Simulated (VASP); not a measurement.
# SnO (Pmn2_1) in VASP: notebook

The runs below take SnO through single point, with PBEsol.

Program: VASP 6.6.1. These are calculated values, not measurements. Logs are shortened: lines on timing, memory, paths and dates and some standing lists are left out, and cuts for length are marked.

## (1) The cell of the first run

It takes space group Pmn2_1 (No. 31, orthorhombic). The conventional cell has a = 3.401 Å, b = 5.752 Å, c = 4.109 Å, α = 90.00°, β = 90.00°, γ = 90.00°. Within 2.9 Å of Sn (site symmetry m) lie 3 O at 2.16 Å. Within 3.0 Å of O (site symmetry m) lie 3 Sn at 2.16 Å and 4 O at 2.95 Å.

## (2) Single point, PBEsol

File INCAR:

```
SYSTEM = SnO
  PREC = Accurate
  ENCUT = 520
  EDIFF = 1E-7
  ISMEAR = 0
  SIGMA = 0.05
  LREAL = .FALSE.
  LASPH = .TRUE.
  NELM = 100
  ALGO = Normal
  ISIF = 2
  LWAVE = .FALSE.
  LCHARG = .TRUE.
  GGA = PS
  LELF = .TRUE.
  LVHAR = .TRUE.
  NBANDS = 28
```

File KPOINTS:

```
Automatic mesh
0
G
  10 6 8
  0 0 0
```

File POSCAR:

```
SnO
1.0
    3.4009696844      0.0000000000      0.0000000000
    0.0000000000      5.7518411120      0.0000000000
    0.0000000000      0.0000000000      4.1086198975
Sn O
2 2
Direct
    0.0000000000      0.2319090000      0.5131440000
    0.5000000000      0.7680910000      0.0131440000
    0.0000000000      0.8912500000      0.7368570000
    0.5000000000      0.1087500000      0.2368570000
```

Potentials or basis: VASP PAW PBE potentials, release 64 (Sn_d, O).

Launch:

```bash
cat potpaw_PBE.64/Sn_d/POTCAR potpaw_PBE.64/O/POTCAR > POTCAR
mpirun -np 1 vasp_std > vasp.out
```

OUTCAR:

```text
SYSTEM = SnO
   PREC = Accurate
   ENCUT = 520
   EDIFF = 1E-7
   ISMEAR = 0
   LREAL = .FALSE.
   LASPH = .TRUE.
   NELM = 100
   ISIF = 2
   GGA = PS

 ion  position               nearest neighbor table
   1  0.000  0.232  0.513-   4 2.16   4 2.16   3 2.16
   2  0.500  0.768  0.013-   3 2.16   3 2.16   4 2.16
   3  0.000  0.891  0.737-   2 2.16   2 2.16   1 2.16
   4  0.500  0.109  0.237-   1 2.16   1 2.16   2 2.16

  LATTYP: Found a simple orthorhombic cell.
 ALAT       =     3.4009696844
 B/A-ratio  =     1.2080730729
 C/A-ratio  =     1.6912356315

  Lattice vectors:

 A1 = (  -3.4009696844,   0.0000000000,   0.0000000000)
 A2 = (   0.0000000000,   0.0000000000,   4.1086198975)
 A3 = (   0.0000000000,   5.7518411120,   0.0000000000)

Analysis of symmetry for initial positions (statically):
=====================================================================
 Subroutine PRICEL returns:
 Original cell was already a primitive cell.

 Routine SETGRP: Setting up the symmetry group for a
 simple orthorhombic supercell.

 Subroutine GETGRP returns: Found  4 space group operations
 (whereof  2 operations were pure point group operations)
 out of a pool of  8 trial point group operations.

The static configuration has the point symmetry C_1h.
 The point group associated with its full space group is C_2v.

Analysis of symmetry for dynamics (positions and initial velocities):
=====================================================================
 Subroutine PRICEL returns:
 Original cell was already a primitive cell.

 Routine SETGRP: Setting up the symmetry group for a
 simple orthorhombic supercell.

 Subroutine GETGRP returns: Found  4 space group operations
 (whereof  2 operations were pure point group operations)
 out of a pool of  8 trial point group operations.

The dynamic configuration has the point symmetry C_1h.
 The point group associated with its full space group is C_2v.

 Subroutine INISYM returns: Found  4 space group operations
 (whereof  2 operations are pure point group operations),
 and found     1 'primitive' translations

----------------------------------------------------------------------------------------

                                     Primitive cell

  volume of cell :      80.3722

  direct lattice vectors                    reciprocal lattice vectors
     3.400969684  0.000000000  0.000000000     0.294033788  0.000000000  0.000000000
[... 84 lines left out ...]
   ISPIN  =      1    spin polarized calculation?
   LNONCOLLINEAR =      F non collinear calculations
   LSORBIT =      F    spin-orbit coupling
   LASPH  =      T    aspherical Exc in radial PAW
   ENCUT  =  520.0 eV  38.22 Ry    6.18 a.u.   6.32 10.69  7.64*2*pi/ulx,y,z
   NELM   =    100;   NELMIN=  2; NELMDL= -5     # of ELM steps
   EDIFF  = 0.1E-06   stopping-criterion for ELM
   LREAL  =      F    real-space projection
   EDIFFG = 0.1E-05   stopping-criterion for IOM
   NSW    =      0    number of steps for IOM
   IBRION =     -1    ionic relax: 0-MD 1-quasi-New 2-CG
   NFREE  =      0    steps in history (QN), initial steepest desc. (CG)
   ISIF   =      2    stress and relaxation
   ISYM   =      2    0-nonsym 1-usesym 2-fastsym
   POTIM  = 0.5000    time-step for ionic-motion
   TEBEG  =    0.0;   TEEND  =   0.0 temperature during run
   PSTRESS=    0.0 pullay stress
   NELECT =      40.0000    total number of electrons
   NUPDOWN=      -1.0000    fix difference up-down
   EMIN   =  10.00;   EMAX   =-10.00  energy-range for DOS
   EFERMI =   0.00;   METHOD = LEGACY
   ISMEAR =     0;   SIGMA  =   0.05  broadening in eV -4-tet -1-fermi 0-gaus
   EFERMI_NEDOS =   21; number of points for ismear=-14 and -15
   IALGO  =     38    algorithm
   IMIX   =      4    mixing-type and parameters
     AMIX     =   0.40;   BMIX     =  1.00
     AMIX_MAG =   1.60;   BMIX_MAG =  1.00
  volume/ion in A,a.u.               =      20.09       135.59
  Fermi-wavevector in a.u.,A,eV,Ry     =   1.297357  2.451650 22.900458  1.683136
  Thomas-Fermi vector in A             =   2.428755
   LORBIT       =      0    0 simple, 1 ext, 2 COOP (PROOUT), +10 PAW based schemes
   GGA     = PS    functional components
   LHFCALC =     F    Hartree Fock is set to
   AEXX    =    0.0000 exact exchange contribution
   IVDW    =     0    specifies the selected vdW correction
   LEPSILON=     F    determine dielectric tensor
   LRPA    =     F    only Hartree local field effects (RPA)
 non-spin polarized calculation
 Gauss-broadening in eV      SIGMA  =   0.05
  energy-cutoff  :      520.00
  volume of cell :       80.37
 maximum number of plane-waves:      2190
 NGX is ok and might be reduce to    28

 number of electron      39.9999996 magnetization

 Free energy of the ion-electron system (eV)
  ---------------------------------------------------
  ext. energy  EPLUGINS =         0.00000000
  ---------------------------------------------------
  free energy    TOTEN  =       -23.78300392 eV

  energy without entropy =      -23.78300392  energy(sigma->0) =      -23.78300392

 E-fermi :   4.9812     XC(G=0):  -9.7767

 val. band max:        4.7618750274   @ k =   0.0000   0.0000   0.0000
 cond. band min:       6.0647212170   @ k =   0.4000   0.5000   0.0000
 fundamental gap:      1.3028461896
 Fermi energy:         4.9812126784

 k-point     1 :       0.0000    0.0000    0.0000
  band No.  band energies     occupation
      1     -16.3817      2.00000
      2     -16.0772      2.00000
      3     -16.0017      2.00000
      4     -15.9765      2.00000
      5     -15.9511      2.00000
      6     -15.9225      2.00000
[... 733 lines left out ...]
     27      13.3057      0.00000
     28      13.3057      0.00000

 [... further k-points ...]
[... 5 lines left out ...]
  --------------------------------------------------------------------------------------
  -------------------------------------------------------------------------------------
  Total       -2.2314111     -1.7257761     -1.2766875      0.0000000      0.0000000      0.0000000
  in kB      -44.4820256    -34.4024533    -25.4501044      0.0000000      0.0000000      0.0000000
  external PRESSURE =     -34.7781945 kB  Pullay stress =       0.0000000 kB

 VOLUME and BASIS-vectors are now :
 -----------------------------------------------------------------------------
  energy-cutoff  :      520.00
  volume of cell :       80.37
      direct lattice vectors                 reciprocal lattice vectors
     3.400969684  0.000000000  0.000000000     0.294033788  0.000000000  0.000000000
     0.000000000  5.751841112  0.000000000     0.000000000  0.173857375  0.000000000
     0.000000000  0.000000000  4.108619897     0.000000000  0.000000000  0.243390731

 POSITION                                       TOTAL-FORCE (eV/Angst)
 -----------------------------------------------------------------------------------
      0.00000      1.33390      2.10831         0.000000     -0.459733     -0.049319
      1.70048      4.41794      0.05400         0.000000      0.459733     -0.049319
      0.00000      5.12633      3.02747         0.000000      0.143074      0.049319
      1.70048      0.62551      0.97316         0.000000     -0.143074      0.049319
 -----------------------------------------------------------------------------------
    total drift:                                0.000000      0.000000     -0.001274

  FREE ENERGIE OF THE ION-ELECTRON SYSTEM (eV)
  ---------------------------------------------------
  free  energy   TOTEN  =       -23.7830039200 eV

  energy  without entropy=      -23.7830039200  energy(sigma->0) =      -23.78300392
```

Wall time 3.9 min (1 thread of AMD EPYC 7R43 (Zen 3), shared host); peak memory 0.32 GiB.

Results:

```
Free energy            : -23.7830 eV
Pressure               : -3.5 GPa
Largest force          : 0.462 eV/Å
Band gap on the k mesh : 1.30 eV (least direct gap 2.06 eV)
```

Forces in eV/Å, atoms in the order of the input:
```
Sn   0.000 -0.460 -0.049
Sn   0.000  0.460 -0.049
O    0.000  0.143  0.049
O    0.000 -0.143  0.049
```

Stress tensor (GPa, compression positive):
```
-4.45  0.00  0.00
 0.00 -3.44  0.00
 0.00  0.00 -2.55
```

Levels at points of the mesh, in eV from the valence-band top:
```tsv
k point	band 18	band 19	band 20	band 21	band 22	band 23
(0.00, 0.00, 0.00)	-2.70	-2.03	0.00	2.70	2.99	5.80
(0.50, 0.00, 0.00)	-2.58	-1.34	-1.34	2.57	2.57	5.43
(0.00, 0.50, 0.00)	-2.73	-1.65	-1.44	3.30	3.96	4.68
(0.50, 0.50, 0.00)	-2.63	-1.05	-1.05	1.86	1.86	6.22
(0.00, 0.00, 0.50)	-3.29	-1.62	-1.62	2.37	2.37	5.14
(0.50, 0.00, 0.50)	-3.22	-1.14	-1.14	2.03	2.03	4.44
(0.00, 0.50, 0.50)	-2.96	-1.51	-1.51	1.77	1.77	5.69
(0.50, 0.50, 0.50)	-3.48	-0.51	-0.51	2.37	2.37	3.95
```

Caveat: the cell stands under tension; the PAW data sets were made with another functional, which shifts forces and pressure a little; spin-orbit coupling is left out, which moves the levels of the heavy elements. A k mesh can miss the band edges.

## (3) Single point, PBEsol

File INCAR:

```
SYSTEM = SnO
PREC     = Accurate       ! precision mode
ENCUT    = 520            ! plane-wave cutoff, eV
EDIFF    = 1E-6           ! SCF threshold, eV
ISMEAR   = 0              ! smearing method
SIGMA    = 0.05           ! smearing width, eV
LREAL    = .False.        ! projectors in reciprocal space
LASPH    = .True.         ! aspherical terms in the spheres
NELM     = 100            ! most SCF steps
ALGO     = Normal         ! electronic algorithm
ISIF     = 2              ! what is computed and relaxed
LWAVE    = .False.        ! write WAVECAR
LCHARG   = .False.        ! write CHGCAR
GGA      = PS             ! functional
NBANDS   = 28             ! bands
```

File KPOINTS:

```
regular mesh
0
Gamma
  10 6 8
  0 0 0
```

File POSCAR:

```
SnO
1.0
    3.3008825519      0.0000000000      0.0000000000
    0.0000000000      5.5825701873      0.0000000000
    0.0000000000      0.0000000000      4.3615548898
Sn O
2 2
Direct
    0.0000000000      0.2319090000      0.5131440000
    0.5000000000      0.7680910000      0.0131440000
    0.0000000000      0.8912500000      0.7368570000
    0.5000000000      0.1087500000      0.2368570000
```

Potentials or basis: VASP PAW PBE potentials, release 64 (Sn_d, O).

Launch:

```bash
cat potpaw_PBE.64/Sn_d/POTCAR potpaw_PBE.64/O/POTCAR > POTCAR
mpirun -np 1 vasp_std > vasp.out
```

Wall time 3 min (1 thread of AMD EPYC 7R43 (Zen 3), shared host); peak memory 0.3 GiB.

Results (log left out):

```yaml
Free_energy: -23.7947 eV
Pressure: -2.2 GPa
Largest_force: 0.273 eV/Å
Band_gap_on_the_k_mesh: 1.26 eV (least direct gap 1.75 eV)
```

Forces on the atoms (eV/Å):
```
Sn   0.000 -0.214 -0.170
Sn   0.000  0.214 -0.170
O    0.000  0.094  0.170
O    0.000 -0.094  0.170
```

Stress tensor (GPa, compression positive):
```
-2.35  0.00  0.00
 0.00 -1.72  0.00
 0.00  0.00 -2.69
```

Levels at points of the mesh, in eV from the valence-band top:
| k point | band 16 | band 17 | band 18 | band 19 | band 20 | band 21 | band 22 | band 23 | band 24 | band 25 |
| --- | --- | --- | --- | --- | --- | --- | --- | --- | --- | --- |
| (0.00, 0.00, 0.00) | -3.65 | -3.48 | -2.55 | -2.06 | -0.03 | 2.52 | 3.23 | 5.81 | 5.97 | 8.27 |
| (0.50, 0.00, 0.00) | -4.56 | -2.56 | -2.56 | -1.14 | -1.14 | 2.48 | 2.48 | 5.55 | 5.55 | 6.52 |
| (0.00, 0.50, 0.00) | -4.08 | -3.61 | -2.57 | -1.52 | -1.29 | 3.27 | 3.78 | 4.58 | 5.31 | 7.17 |
| (0.50, 0.50, 0.00) | -4.43 | -2.66 | -2.66 | -0.75 | -0.75 | 1.80 | 1.80 | 6.24 | 6.24 | 7.13 |
| (0.00, 0.00, 0.50) | -3.39 | -3.08 | -3.08 | -1.73 | -1.73 | 2.89 | 2.89 | 5.19 | 5.19 | 8.23 |
| (0.50, 0.00, 0.50) | -4.06 | -3.07 | -3.07 | -1.01 | -1.01 | 2.06 | 2.06 | 4.70 | 4.70 | 6.94 |
| (0.00, 0.50, 0.50) | -3.07 | -2.89 | -2.89 | -1.50 | -1.50 | 1.98 | 1.98 | 6.19 | 6.19 | 8.11 |
| (0.50, 0.50, 0.50) | -4.20 | -3.36 | -3.36 | -0.34 | -0.34 | 2.36 | 2.36 | 4.30 | 4.30 | 6.17 |

Caveat: the PAW data sets were made with another functional, which shifts forces and pressure a little; spin-orbit coupling is left out, which moves the levels of the heavy elements.
